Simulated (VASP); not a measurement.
# NiO (P1) in VASP: relaxation of the atoms with PBE+U

Aim: the relaxation of the atoms of NiO with PBE+U.

Program: VASP 6.6.1. These are calculated values, not measurements. Logs are shortened: lines on timing, memory, paths and dates and some standing lists are left out, and cuts for length are marked.

## Step 1: The cell of the first run

The typed cell holds 4 atoms: a = 5.124 Å, b = 5.124 Å, c = 5.124 Å, α = 33.56°, β = 33.56°, γ = 33.56°.

## Step 2: Relaxation of the atoms, PBE+U, collinear spin, antiferromagnetic start

Contents of INCAR:

```
SYSTEM = NiO
ALGO = Normal
EDIFF = 1E-7
EDIFFG = -0.01
ENCUT = 520
GGA = PE
GGA_COMPAT = .False.
IBRION = 2
ISIF = 2
ISMEAR = -1
ISPIN = 2
LASPH = .True.
LCHARG = .False.
LDAU = .True.
LDAUJ = 0 0
LDAUL = 2 -1
LDAUPRINT = 1
LDAUTYPE = 2
LDAUU = 3 0
LMAXMIX = 4
LORBIT = 11
LREAL = .False.
LWAVE = .False.
MAGMOM = 1.7 -1.7 0 0
NELM = 200
NELMIN = 4
NSW = 50
PREC = Accurate
SIGMA = 0.1
```

Contents of KPOINTS:

```
k-points
0
Gamma
  3 3 3
  0 0 0
```

Contents of POSCAR:

```
NiO
1.0
    4.1840000000      2.0920000000      2.0920000000
    2.0920000000      4.1840000000      2.0920000000
    2.0920000000      2.0920000000      4.1840000000
Ni O
2 2
Direct
    0.0000000000      0.0000000000      0.0000000000
    0.5000000000      0.5000000000      0.5000000000
    0.2831000000      0.2357000000      0.2667000000
    0.7489000000      0.7487000000      0.7522000000
```

Potentials or basis: VASP PAW PBE potentials, release 64 (Ni, O).

On the command line:

```console
cat potpaw_PBE.64/Ni/POTCAR potpaw_PBE.64/O/POTCAR > POTCAR
mpirun -np 1 vasp_std > vasp.out
```

OUTCAR:

```text
SYSTEM = NiO
   EDIFF = 1E-7
   EDIFFG = -0.01
   ENCUT = 520
   GGA = PE
   IBRION = 2
   ISIF = 2
   ISMEAR = -1
   ISPIN = 2
   LASPH = .True.
   LORBIT = 11
   LREAL = .False.
   NELM = 200
   NELMIN = 4
   NSW = 50
   PREC = Accurate

 ion  position               nearest neighbor table
   1  0.000  0.000  0.000-   3 1.95   3 1.99   3 2.06   4 2.09   4 2.09   4 2.10   2 2.96   2 2.96
                             2 2.96   2 2.96   2 2.96   2 2.96
   2  0.500  0.500  0.500-   4 2.09   4 2.09   4 2.10   3 2.14   3 2.21   3 2.24   1 2.96   1 2.96
                             1 2.96   1 2.96   1 2.96   1 2.96
   3  0.283  0.236  0.267-   1 1.95   1 1.99   1 2.06   2 2.14   2 2.21   2 2.24
   4  0.749  0.749  0.752-   2 2.09   1 2.09   1 2.09   2 2.09   2 2.10   1 2.10

  LATTYP: Found a trigonal (rhomboedric) cell.
 ALAT       =     5.1243325419
 COS(alpha) =     0.8333333333

  Lattice vectors:

 A1 = (   4.1840000000,   2.0920000000,   2.0920000000)
 A2 = (   2.0920000000,   4.1840000000,   2.0920000000)
 A3 = (   2.0920000000,   2.0920000000,   4.1840000000)

Analysis of symmetry for initial positions (statically):
=====================================================================
 Subroutine PRICEL returns:
 Original cell was already a primitive cell.

 Routine SETGRP: Setting up the symmetry group for a
 trigonal (rhombohedral) supercell.

 Subroutine GETGRP returns: Found  1 space group operations
 (whereof  1 operations were pure point group operations)
 out of a pool of 12 trial point group operations.

The static configuration has the point symmetry C_1 .

Analysis of symmetry for dynamics (positions and initial velocities):
=====================================================================
 Subroutine PRICEL returns:
 Original cell was already a primitive cell.

 Routine SETGRP: Setting up the symmetry group for a
 trigonal (rhombohedral) supercell.

 Subroutine GETGRP returns: Found  1 space group operations
 (whereof  1 operations were pure point group operations)
 out of a pool of 12 trial point group operations.

The dynamic configuration has the point symmetry C_1 .

Analysis of structural, dynamic, and magnetic symmetry:
=====================================================================
 Subroutine PRICEL returns:
 Original cell was already a primitive cell.

 Routine SETGRP: Setting up the symmetry group for a
 trigonal (rhombohedral) supercell.

 Subroutine GETGRP returns: Found  1 space group operations
 (whereof  1 operations were pure point group operations)
 out of a pool of 12 trial point group operations.

The overall configuration has the point symmetry C_1 .

 Subroutine INISYM returns: Found  1 space group operations
 (whereof  1 operations are pure point group operations),
 and found     1 'primitive' translations

----------------------------------------------------------------------------------------

                                     Primitive cell

  volume of cell :      36.6223

  direct lattice vectors                    reciprocal lattice vectors
     4.184000000  2.092000000  2.092000000     0.358508604 -0.119502868 -0.119502868
     2.092000000  4.184000000  2.092000000    -0.119502868  0.358508604 -0.119502868
     2.092000000  2.092000000  4.184000000    -0.119502868 -0.119502868  0.358508604

  length of vectors
     5.124332542  5.124332542  5.124332542     0.396346175  0.396346175  0.396346175

  position of ions in fractional coordinates (direct lattice)
     0.000000000  0.000000000  0.000000000
[... 129 lines left out ...]

  FORCE on cell =-STRESS in cart. coord.  units (eV):
  Direction    XX          YY          ZZ          XY          YZ          ZX
  --------------------------------------------------------------------------------------
  -------------------------------------------------------------------------------------
  Total        1.0630874      0.1900191      0.6630017     -0.1202271     -0.1216005     -0.1608262
  in kB       46.5087342      8.3130960     29.0054873     -5.2597838     -5.3198673     -7.0359425
  external PRESSURE =      27.9424392 kB  Pullay stress =       0.0000000 kB
[... 301 lines left out ...]
--------------------------------------- Ionic step        9  -------------------------------------------

 number of electron      31.9999998 magnetization       0.0000000

atom =   1  type =  1  l = 2

 onsite density matrix

spin component  1

  0.9730 -0.0001 -0.0002 -0.0000 -0.0000
 -0.0001  0.9730  0.0001 -0.0000 -0.0002
 -0.0002  0.0001  1.0079  0.0001 -0.0000
 -0.0000 -0.0000  0.0001  0.9730  0.0002
 -0.0000 -0.0002 -0.0000  0.0002  1.0079

spin component  2

  0.9694 -0.0000 -0.0014 -0.0000 -0.0005
 -0.0000  0.9694  0.0004 -0.0000 -0.0014
 -0.0014  0.0004  0.2170  0.0009 -0.0001
 -0.0000 -0.0000  0.0009  0.9694  0.0012
 -0.0005 -0.0014 -0.0001  0.0012  0.2170

 occupancies and eigenvectors

  o =  0.2169  v =  0.0000  0.0000  0.0000  0.0000  0.0000  0.0017  0.0011  0.6039 -0.0020  0.7971      0.0000  0.0000  0.0000  0.0000  0.0000  0.0000  0.0000  0.0000  0.0000  0.0000
  o =  0.2171  v =  0.0000  0.0000  0.0000  0.0000  0.0000 -0.0011  0.0015 -0.7971 -0.0000  0.6039      0.0000  0.0000  0.0000  0.0000  0.0000  0.0000  0.0000  0.0000  0.0000  0.0000
  o =  0.9694  v =  0.0000  0.0000  0.0000  0.0000  0.0000  0.5436  0.6594 -0.0001  0.5192 -0.0008      0.0000  0.0000  0.0000  0.0000  0.0000  0.0000  0.0000  0.0000  0.0000  0.0000
  o =  0.9695  v =  0.0000  0.0000  0.0000  0.0000  0.0000  0.4130 -0.7487 -0.0006  0.5184  0.0019      0.0000  0.0000  0.0000  0.0000  0.0000  0.0000  0.0000  0.0000  0.0000  0.0000
  o =  0.9695  v =  0.0000  0.0000  0.0000  0.0000  0.0000  0.7306 -0.0674 -0.0023 -0.6794 -0.0015      0.0000  0.0000  0.0000  0.0000  0.0000  0.0000  0.0000  0.0000  0.0000  0.0000
  o =  0.9729  v =  0.5850  0.6271  0.0002  0.5142  0.0012  0.0000  0.0000  0.0000  0.0000  0.0000      0.0000  0.0000  0.0000  0.0000  0.0000  0.0000  0.0000  0.0000  0.0000  0.0000
  o =  0.9730  v = -0.6681  0.7321 -0.0050 -0.1328  0.0038  0.0000  0.0000  0.0000  0.0000  0.0000      0.0000  0.0000  0.0000  0.0000  0.0000  0.0000  0.0000  0.0000  0.0000  0.0000
  o =  0.9730  v =  0.4598  0.2658  0.0044 -0.8473  0.0055  0.0000  0.0000  0.0000  0.0000  0.0000      0.0000  0.0000  0.0000  0.0000  0.0000  0.0000  0.0000  0.0000  0.0000  0.0000
  o =  1.0079  v = -0.0040 -0.0023  0.6397  0.0054  0.7686  0.0000  0.0000  0.0000  0.0000  0.0000      0.0000  0.0000  0.0000  0.0000  0.0000  0.0000  0.0000  0.0000  0.0000  0.0000
  o =  1.0080  v =  0.0038 -0.0050 -0.7686  0.0007  0.6398  0.0000  0.0000  0.0000  0.0000  0.0000      0.0000  0.0000  0.0000  0.0000  0.0000  0.0000  0.0000  0.0000  0.0000  0.0000

atom =   2  type =  1  l = 2

 onsite density matrix

spin component  1

  0.9694 -0.0000 -0.0015 -0.0000  0.0005
 -0.0000  0.9694  0.0010 -0.0000 -0.0011
 -0.0015  0.0010  0.2170  0.0005  0.0001
 -0.0000 -0.0000  0.0005  0.9694  0.0013
  0.0005 -0.0011  0.0001  0.0013  0.2170

spin component  2

  0.9730 -0.0000 -0.0002 -0.0000  0.0000
 -0.0000  0.9730  0.0001 -0.0000 -0.0001
 -0.0002  0.0001  1.0079  0.0001  0.0000
 -0.0000 -0.0000  0.0001  0.9730  0.0002
  0.0000 -0.0001  0.0000  0.0002  1.0079

 occupancies and eigenvectors

  o =  0.2169  v =  0.0019 -0.0020  0.7432  0.0006 -0.6690  0.0000  0.0000  0.0000  0.0000  0.0000      0.0000  0.0000  0.0000  0.0000  0.0000  0.0000  0.0000  0.0000  0.0000  0.0000
  o =  0.2172  v = -0.0008 -0.0002 -0.6690  0.0017 -0.7432  0.0000  0.0000  0.0000  0.0000  0.0000      0.0000  0.0000  0.0000  0.0000  0.0000  0.0000  0.0000  0.0000  0.0000  0.0000
  o =  0.9694  v =  0.5082  0.5116  0.0002  0.6928  0.0008  0.0000  0.0000  0.0000  0.0000  0.0000      0.0000  0.0000  0.0000  0.0000  0.0000  0.0000  0.0000  0.0000  0.0000  0.0000
  o =  0.9695  v =  0.3933  0.5778 -0.0005 -0.7151 -0.0018  0.0000  0.0000  0.0000  0.0000  0.0000      0.0000  0.0000  0.0000  0.0000  0.0000  0.0000  0.0000  0.0000  0.0000  0.0000
  o =  0.9695  v =  0.7662 -0.6359 -0.0024 -0.0924  0.0013  0.0000  0.0000  0.0000  0.0000  0.0000      0.0000  0.0000  0.0000  0.0000  0.0000  0.0000  0.0000  0.0000  0.0000  0.0000
  o =  0.9729  v =  0.0000  0.0000  0.0000  0.0000  0.0000 -0.5592 -0.5258  0.0002 -0.6410  0.0011      0.0000  0.0000  0.0000  0.0000  0.0000  0.0000  0.0000  0.0000  0.0000  0.0000
  o =  0.9730  v =  0.0000  0.0000  0.0000  0.0000  0.0000  0.5779  0.3071  0.0039 -0.7561  0.0044      0.0000  0.0000  0.0000  0.0000  0.0000  0.0000  0.0000  0.0000  0.0000  0.0000
  o =  0.9730  v =  0.0000  0.0000  0.0000  0.0000  0.0000  0.5944 -0.7932  0.0051  0.1321 -0.0044      0.0000  0.0000  0.0000  0.0000  0.0000  0.0000  0.0000  0.0000  0.0000  0.0000
  o =  1.0079  v =  0.0000  0.0000  0.0000  0.0000  0.0000  0.0044 -0.0050 -0.7730  0.0011  0.6344      0.0000  0.0000  0.0000  0.0000  0.0000  0.0000  0.0000  0.0000  0.0000  0.0000
  o =  1.0080  v =  0.0000  0.0000  0.0000  0.0000  0.0000 -0.0027 -0.0014  0.6344  0.0051  0.7730      0.0000  0.0000  0.0000  0.0000  0.0000  0.0000  0.0000  0.0000  0.0000  0.0000

 number of electron      31.9999998 magnetization      -0.0000000

 Free energy of the ion-electron system (eV)
  ---------------------------------------------------
  ext. energy  EPLUGINS =         0.00000000
  ---------------------------------------------------
  free energy    TOTEN  =       -21.71389069 eV

  energy without entropy =      -21.71388916  energy(sigma->0) =      -21.71388992

 E-fermi :   7.8132     XC(G=0): -12.6236

 val. band max:        6.4143857161   @ k =   0.3333   0.3333   0.3333
 cond. band min:       9.2181390918   @ k =   0.3333  -0.3333   0.3333
 fundamental gap:      2.8037533757
 Fermi energy:         7.8132465457

 spin component 1

 k-point     1 :       0.0000    0.0000    0.0000
  band No.  band energies     occupation
      1     -12.1548      1.00000
      2     -10.7480      1.00000
      3      -0.3359      1.00000
      4       1.5860      1.00000
      5       1.5876      1.00000
      6       3.8487      1.00000
[... 298 lines left out ...]
      6       2.2312      1.00000
[... 12 lines left out ...]
     19      14.4068      0.00000
     20      14.6994      0.00000
 Fermi energy:         7.8132465457

 spin component 2

 k-point     1 :       0.0000    0.0000    0.0000
  band No.  band energies     occupation
      1     -12.1548      1.00000
      2     -10.7480      1.00000
      3      -0.3359      1.00000
      4       1.5862      1.00000
      5       1.5878      1.00000
      6       3.8489      1.00000
[... 342 lines left out ...]
  FREE ENERGIE OF THE ION-ELECTRON SYSTEM (eV)
  ---------------------------------------------------
  free  energy   TOTEN  =       -21.7138906915 eV

  energy  without entropy=      -21.7138891557  energy(sigma->0) =      -21.71388992

 reached required accuracy - stopping structural energy minimisation

 total charge

# of ion       s       p       d       tot
------------------------------------------
    1        0.331   0.407   8.251   8.990
    2        0.331   0.407   8.251   8.989
    3        1.553   3.445   0.000   4.998
    4        1.553   3.445   0.000   4.998
--------------------------------------------------
tot          3.769   7.703  16.503  27.975

 magnetization (x)

# of ion       s       p       d       tot
------------------------------------------
    1       -0.006  -0.010   1.593   1.577
    2        0.006   0.010  -1.593  -1.577
    3       -0.000  -0.000   0.000  -0.000
    4        0.000   0.000   0.000   0.000
--------------------------------------------------
tot          0.000   0.000  -0.000  -0.000
```

It took 9.8 min on 1 thread of Oxide Virtual Turin-like, shared host; peak memory 0.25 GiB.

Results:

- Free energy: -21.7139 eV
- Energy gained by relaxing: 42.7 meV/atom
- Ionic steps: 9
- Pressure after relaxing: 0.8 GPa
- Largest force after relaxing: 0.010 eV/Å
- Band gap on the k mesh: 2.80 eV
- Net moment: 0.00 μB per cell
- Site moments: Ni +1.58, -1.58; O -0.00, +0.00 μB
- Valence electrons inside the program's atomic spheres: Ni 8.99; O 5.00

Forces on the atoms (eV/Å):
```
Ni  -0.002 -0.008 -0.005
Ni   0.000  0.005  0.003
O   -0.002  0.005  0.000
O    0.004 -0.002  0.002
```

The path:
```csv
step,energy change (eV),largest force (eV/Å),pressure (GPa)
1,0.0000,1.8797,2.79
2,-0.1495,0.5722,1.08
3,-0.1624,0.3799,0.88
4,-0.1694,0.1060,0.80
5,-0.1694,0.0993,0.80
6,-0.1705,0.0478,0.79
7,-0.1708,0.0404,0.78
8,-0.1709,0.0130,0.78
9,-0.1709,0.0097,0.78
```

Final structure:
```yaml
crystal:
  lattice:
    - [4.18400, 2.09200, 2.09200]
    - [2.09200, 4.18400, 2.09200]
    - [2.09200, 2.09200, 4.18400]
  atoms:
    - { symbol: Ni, position: [0.00785, 0.99633, 0.00475] }
    - { symbol: Ni, position: [0.50814, 0.49595, 0.50471] }
    - { symbol: O, position: [0.25824, 0.24577, 0.25478] }
    - { symbol: O, position: [0.75776, 0.74636, 0.75466] }
```

Eigenvalues of the final occupation matrices:
| site | spin | trace | eigenvalues |
| --- | --- | --- | --- |
| site 1 d | 1 | 4.93 | 0.97 0.97 0.97 1.01 1.01 |
| site 1 d | 2 | 3.34 | 0.22 0.22 0.97 0.97 0.97 |
| site 2 d | 1 | 3.34 | 0.22 0.22 0.97 0.97 0.97 |
| site 2 d | 2 | 4.93 | 0.97 0.97 0.97 1.01 1.01 |

Caveat: the k points lie up to 0.83 Å⁻¹ apart. The state reached can hang on the start; a lower one may exist.
